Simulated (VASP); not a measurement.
# Al3Cu (Pm-3m) in VASP: single point with HSE06

Aim: the single point of Al3Cu with HSE06.

Everything below comes from runs of VASP 6.6.1. Logs are shortened: lines on timing, memory, paths and dates and some standing lists are left out, and cuts for length are marked.

## (1) The cell of the first run

Symmetry: Pm-3m, No. 221, cubic system. The conventional cell has a = 3.929 Å, b = 3.929 Å, c = 3.929 Å, α = 90.00°, β = 90.00°, γ = 90.00°. Al (site symmetry 4/mmm) has 8 Al at 2.78 Å and 4 Cu at 2.78 Å within 3.7 Å. Cu (site symmetry m-3m) has 12 Al at 2.78 Å within 3.7 Å.

## (2) Single point, HSE06

The input, POSCAR:

```
Al3Cu
1.0
    3.9288933417      0.0000000000      0.0000000000
    0.0000000000      3.9288933417      0.0000000000
    0.0000000000      0.0000000000      3.9288933417
Al Cu
3 1
Direct
    0.0000000000      0.5000000000      0.5000000000
    0.5000000000      0.0000000000      0.5000000000
    0.5000000000      0.5000000000      0.0000000000
    0.0000000000      0.0000000000      0.0000000000
```

The input, INCAR.step1:

```
PREC     = Accurate       # precision mode
ENCUT    = 520            # plane-wave cutoff, eV
EDIFF    = 1E-5           # SCF threshold, eV
ISMEAR   = 0              # smearing method
SIGMA    = 0.1            # smearing width, eV
LREAL    = F              # projectors in reciprocal space
LASPH    = T              # aspherical terms in the spheres
NELM     = 60             # most SCF steps
ALGO     = Normal         # electronic algorithm
ISIF     = 2              # what is computed and relaxed
LWAVE    = T              # write WAVECAR
LCHARG   = F              # write CHGCAR
NBANDS   = 18             # bands
GGA      = PE             # functional
KPAR     = 4
```

The input, INCAR.step2:

```
PREC     = Accurate       # precision mode
ENCUT    = 520            # plane-wave cutoff, eV
EDIFF    = 1E-6           # SCF threshold, eV
ISMEAR   = 0              # smearing method
SIGMA    = 0.1            # smearing width, eV
LREAL    = F              # projectors in reciprocal space
LASPH    = T              # aspherical terms in the spheres
NELM     = 60             # most SCF steps
ALGO     = Normal         # electronic algorithm
ISIF     = 2              # what is computed and relaxed
LWAVE    = F              # write WAVECAR
LCHARG   = F              # write CHGCAR
GGA      = PE             # functional
LHFCALC  = T              # exact exchange
HFSCREEN = 0.2079         # screening, 1/A
PRECFOCK = Normal       
NBANDS   = 18             # bands
ISTART   = 1            
KPAR     = 4
```

The input, KPOINTS:

```
regular mesh
0
Gamma
  6 6 6
```

Potentials or basis: VASP PAW PBE potentials, release 64 (Al, Cu).

Started as:

```console
cat potpaw_PBE.64/Al/POTCAR potpaw_PBE.64/Cu/POTCAR > POTCAR
cp INCAR.step1 INCAR
mpirun -np 4 vasp_std > vasp.out
cp INCAR.step2 INCAR
mpirun -np 4 vasp_std > vasp.out
```

OUTCAR:

```text
PREC = Accurate
   ENCUT = 520
   EDIFF = 1E-6
   ISMEAR = 0
   LREAL = F
   LASPH = T
   NELM = 60
   ISIF = 2
   GGA = PE
   LHFCALC = T
   HFSCREEN = 0.2079
   PRECFOCK = Normal
   ISTART = 1

 ion  position               nearest neighbor table
   1  0.000  0.500  0.500-   2 2.78   3 2.78   4 2.78   3 2.78   4 2.78   2 2.78   4 2.78   4 2.78
                             2 2.78   3 2.78   3 2.78   2 2.78
   2  0.500  0.000  0.500-   1 2.78   3 2.78   4 2.78   3 2.78   4 2.78   1 2.78   3 2.78   3 2.78
                             1 2.78   4 2.78   4 2.78   1 2.78
   3  0.500  0.500  0.000-   1 2.78   2 2.78   4 2.78   1 2.78   2 2.78   2 2.78   4 2.78   2 2.78
                             1 2.78   4 2.78   1 2.78   4 2.78
   4  0.000  0.000  0.000-   1 2.78   2 2.78   3 2.78   1 2.78   2 2.78   1 2.78   3 2.78   1 2.78
                             2 2.78   3 2.78   2 2.78   3 2.78

  LATTYP: Found a simple cubic cell.
 ALAT       =     3.9288933417

  Lattice vectors:

 A1 = (   3.9288933417,   0.0000000000,   0.0000000000)
 A2 = (   0.0000000000,   3.9288933417,   0.0000000000)
 A3 = (   0.0000000000,   0.0000000000,   3.9288933417)

Analysis of symmetry for initial positions (statically):
=====================================================================
 Subroutine PRICEL returns:
 Original cell was already a primitive cell.

 Routine SETGRP: Setting up the symmetry group for a
 simple cubic supercell.

 Subroutine GETGRP returns: Found 48 space group operations
 (whereof 48 operations were pure point group operations)
 out of a pool of 48 trial point group operations.

The static configuration has the point symmetry O_h .

Analysis of symmetry for dynamics (positions and initial velocities):
=====================================================================
 Subroutine PRICEL returns:
 Original cell was already a primitive cell.

 Routine SETGRP: Setting up the symmetry group for a
 simple cubic supercell.

 Subroutine GETGRP returns: Found 48 space group operations
 (whereof 48 operations were pure point group operations)
 out of a pool of 48 trial point group operations.

The dynamic configuration has the point symmetry O_h .

 Subroutine INISYM returns: Found 48 space group operations
 (whereof 48 operations are pure point group operations),
 and found     1 'primitive' translations

[... 100 lines left out ...]
   ISYM   =      3    0-nonsym 1-usesym 2-fastsym
   POTIM  = 0.5000    time-step for ionic-motion
   TEBEG  =    0.0;   TEEND  =   0.0 temperature during run
   PSTRESS=    0.0 pullay stress
   NELECT =      20.0000    total number of electrons
   NUPDOWN=      -1.0000    fix difference up-down
   EMIN   =  10.00;   EMAX   =-10.00  energy-range for DOS
   EFERMI =   0.00;   METHOD = LEGACY
   ISMEAR =     0;   SIGMA  =   0.10  broadening in eV -4-tet -1-fermi 0-gaus
   EFERMI_NEDOS =   21; number of points for ismear=-14 and -15
   IALGO  =     38    algorithm
   IMIX   =      1    mixing-type and parameters
     AMIX     =   0.40;   BMIX     =  1.00
     AMIX_MAG =   1.60;   BMIX_MAG =  1.00
  volume/ion in A,a.u.               =      15.16       102.32
  Fermi-wavevector in a.u.,A,eV,Ry     =   1.131049  2.137372 17.405537  1.279271
  Thomas-Fermi vector in A             =   2.267747
   LORBIT       =      0    0 simple, 1 ext, 2 COOP (PROOUT), +10 PAW based schemes
   GGA     = PE    functional components
   LHFCALC =     T    Hartree Fock is set to
   PRECFOCK=normal    Normal, Fast or Accurate (Low or Medium for compatibility)
   ENCUT4O =  -1.0   cutoff for four orbital integrals eV
   NKREDX  =     1    reduce k-point grid by
   NKREDY  =     1    reduce k-point grid by
   NKREDZ  =     1    reduce k-point grid by
   AEXX    =    0.2500 exact exchange contribution
   HFSCREEN=    0.2079 screening length (either q_TF or 0.3 A-1)
   HFSCREENC=   0.2079 screening length for correlation (either q_TF or 0.3 A-1)
   ENCUTFOCK=  -1.0 apply spherical cutoff to Coloumb kernel
   IVDW    =     0    specifies the selected vdW correction
   LEPSILON=     F    determine dielectric tensor
   LRPA    =     F    only Hartree local field effects (RPA)
 non-spin polarized calculation
 Gauss-broadening in eV      SIGMA  =   0.10
  energy-cutoff  :      520.00
  volume of cell :       60.65
 maximum number of plane-waves:      1659
 NGX is ok and might be reduce to    30

 number of electron      20.0000025 magnetization

 Free energy of the ion-electron system (eV)
  ---------------------------------------------------
  ext. energy  EPLUGINS =         0.00000000
  ---------------------------------------------------
  free energy    TOTEN  =       -16.05202223 eV

  energy without entropy =      -16.04639702  energy(sigma->0) =      -16.04920962

 E-fermi :   8.2069     XC(G=0):  -8.8133

 val. band max:        8.1517480934   @ k =   0.3333   0.1667   0.0000
 cond. band min:       8.3195953371   @ k =   0.1667   0.0000   0.0000
 fundamental gap:      0.1678472437
 Fermi energy:         8.2069008302

 k-point     1 :       0.0000    0.0000    0.0000
  band No.  band energies     occupation
      1      -4.4463      2.00000
      2       2.6483      2.00000
      3       2.6483      2.00000
      4       3.2947      2.00000
      5       3.2947      2.00000
      6       3.2947      2.00000
[... 397 lines left out ...]
      5       3.4979      2.00000
      6       3.4979      2.00000
[... 10 lines left out ...]
     17      21.5329      0.00000
     18      21.5329      0.00000

------------------------ aborting loop because EDIFF is reached ----------------------------------------

  FORCE on cell =-STRESS in cart. coord.  units (eV):
  Direction    XX          YY          ZZ          XY          YZ          ZX
  --------------------------------------------------------------------------------------
  -------------------------------------------------------------------------------------
  Total       -0.1446798     -0.1446798     -0.1446798      0.0000000      0.0000000     -0.0000000
  in kB       -3.8221498     -3.8221498     -3.8221498      0.0000000      0.0000000     -0.0000000
  external PRESSURE =      -3.8221498 kB  Pullay stress =       0.0000000 kB

 VOLUME and BASIS-vectors are now :
 -----------------------------------------------------------------------------
  energy-cutoff  :      520.00
  volume of cell :       60.65
      direct lattice vectors                 reciprocal lattice vectors
     3.928893342  0.000000000  0.000000000     0.254524598  0.000000000  0.000000000
     0.000000000  3.928893342  0.000000000     0.000000000  0.254524598  0.000000000
     0.000000000  0.000000000  3.928893342     0.000000000  0.000000000  0.254524598

 POSITION                                       TOTAL-FORCE (eV/Angst)
 -----------------------------------------------------------------------------------
      0.00000      1.96445      1.96445         0.000000      0.000000      0.000000
      1.96445      0.00000      1.96445         0.000000      0.000000      0.000000
      1.96445      1.96445      0.00000         0.000000      0.000000      0.000000
      0.00000      0.00000      0.00000         0.000000      0.000000      0.000000
 -----------------------------------------------------------------------------------
    total drift:                               -0.000030      0.000011     -0.000005

  FREE ENERGIE OF THE ION-ELECTRON SYSTEM (eV)
  ---------------------------------------------------
  free  energy   TOTEN  =       -16.0520222292 eV

  energy  without entropy=      -16.0463970178  energy(sigma->0) =      -16.04920962
```

OUTCAR.step1:

```text
PREC = Accurate
   ENCUT = 520
   EDIFF = 1E-5
   ISMEAR = 0
   LREAL = F
[... 646 lines left out ...]
      0.00000      1.96445      1.96445         0.000000      0.000000      0.000000
      1.96445      0.00000      1.96445         0.000000      0.000000      0.000000
      1.96445      1.96445      0.00000         0.000000      0.000000      0.000000
      0.00000      0.00000      0.00000         0.000000      0.000000      0.000000
 -----------------------------------------------------------------------------------
    total drift:                               -0.000000     -0.000000     -0.000000

  FREE ENERGIE OF THE ION-ELECTRON SYSTEM (eV)
  ---------------------------------------------------
  free  energy   TOTEN  =       -15.0863513508 eV

  energy  without entropy=      -15.0765861626  energy(sigma->0) =      -15.08146876
```

OSZICAR.step1:

```text
N       E                     dE             d eps       ncg     rms          rms(c)
DAV:   1     0.764735141586E+02    0.76474E+02   -0.82267E+03   724   0.115E+03
DAV:   2    -0.133885744962E+02   -0.89862E+02   -0.83373E+02   732   0.218E+02
DAV:   3    -0.175338444385E+02   -0.41453E+01   -0.39860E+01   976   0.526E+01
DAV:   4    -0.176295870239E+02   -0.95743E-01   -0.95461E-01  1048   0.644E+00
DAV:   5    -0.176318625872E+02   -0.22756E-02   -0.22754E-02  1002   0.989E-01    0.171E+01
DAV:   6    -0.233083184124E+02   -0.56765E+01   -0.79917E+01   790   0.251E+02    0.157E+01
DAV:   7    -0.158173798202E+02    0.74909E+01   -0.18269E+01   894   0.779E+01    0.544E+00
DAV:   8    -0.150837624006E+02    0.73362E+00   -0.24633E+00   958   0.491E+01    0.778E-01
DAV:   9    -0.150865087498E+02   -0.27463E-02   -0.20198E-01   894   0.349E+00    0.309E-01
DAV:  10    -0.150906529507E+02   -0.41442E-02   -0.17492E-02  1008   0.383E+00    0.516E-01
DAV:  11    -0.150879773152E+02    0.26756E-02   -0.23589E-03  1048   0.145E+00    0.332E-01
DAV:  12    -0.150863336386E+02    0.16437E-02   -0.50545E-03   974   0.236E+00    0.282E-02
DAV:  13    -0.150863864269E+02   -0.52788E-04   -0.41795E-04  1110   0.171E-01    0.472E-02
DAV:  14    -0.150863623715E+02    0.24055E-04   -0.14993E-05   524   0.138E-01    0.266E-02
DAV:  15    -0.150863513017E+02    0.11070E-04   -0.48138E-05   932   0.207E-01    0.475E-03
DAV:  16    -0.150863513508E+02   -0.49068E-07   -0.21702E-06   428   0.177E-02
   1 F= -.15086351E+02 E0= -.15081469E+02  d E =-.976519E-02
```

Wall time 43 min (4 MPI ranks of AMD EPYC 7R43 (Zen 3), shared host); peak memory 0.26 GiB.

Results:

```yaml
Free_energy: -16.0520 eV
Pressure: -0.4 GPa
Band_gap_on_the_k_mesh: zero (bands 10 and 11 overlap by 5.25 eV)
```

Levels at points of the mesh, in eV from the Fermi level:
```
           k point  band 6  band 7  band 8  band 9  band 10  band 11  band 12  band 13  band 14  band 15
(0.00, 0.00, 0.00)   -4.91   -2.85   -2.85   -2.85    -0.31     0.47     0.47     6.98     6.98     6.98
(0.50, 0.00, 0.00)   -4.88   -4.68    0.15    0.15     0.27     0.27     0.94     2.11     2.54     3.83
(0.50, 0.50, 0.00)   -5.13   -4.72   -4.45   -4.25     1.42     3.17     3.17     3.79     4.15     4.15
(0.50, 0.50, 0.50)   -4.71   -4.50   -4.50   -4.50    -2.72    -2.72    -2.72    -2.43    13.09    13.09
```

Caveat: the PAW data sets were made with another functional, which shifts forces and pressure a little.

The gap in the log of VASP goes by the Fermi energy; the results here count the filled bands.